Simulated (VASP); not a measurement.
Here is a VASP 6.6.1 calculation.

The input INCAR:

```
PREC = Accurate
ENCUT = 640
EDIFF = 1E-7
ISMEAR = 0
SIGMA = 0.1
LREAL = False
LASPH = True
NELM = 120
ALGO = Normal
ISIF = 3
LWAVE = False
LCHARG = False
GGA = PE
IBRION = 2
NSW = 90
EDIFFG = -0.04
GGA_COMPAT = False
NELMIN = 4
KPAR = 8
```

KPOINTS

```
Automatic mesh
0
Gamma
  6 6 2
```

File POSCAR:

```
In3B2As
1.0
    4.1538447800      0.0000000000      0.0000000000
   -2.0769223900      3.5973351000      0.0000000000
    0.0000000000      0.0000000000      9.2563971600
In B As
3 2 1
Direct
    0.0000000000      0.0000000000      0.0000000000
    0.3333333300      0.6666666700      0.5000000000
    0.3333333300      0.6666666700      0.0000000000
    0.6666666700      0.3333333300      0.7522701000
    0.6666666700      0.3333333300      0.2477299000
    0.0000000000      0.0000000000      0.5000000000
```

Potentials or basis: VASP PAW PBE potentials, release 64 (In_d, B, As).

Launch:

```sh
$ cat potpaw_PBE.64/In_d/POTCAR potpaw_PBE.64/B/POTCAR potpaw_PBE.64/As/POTCAR > POTCAR
$ mpirun -np 8 vasp_std > vasp.out
```

(1) What does it give for the relaxed volume?

(2) Predict the band gap on the k mesh.

Answers

(1) 20.99 Å³/atom.

(2) zero (bands 25 and 26 overlap by 1.08 eV).

Caveat: a cell axis changed by over 15 % at a fixed basis, so the end point is rough; spin-orbit coupling is left out, which moves the levels of the heavy elements.

The PBE cell relaxation behind this (6 atoms in its input) took 12 min on 8 MPI ranks of AMD EPYC 7R13 (Zen 3). The host was shared with other jobs.
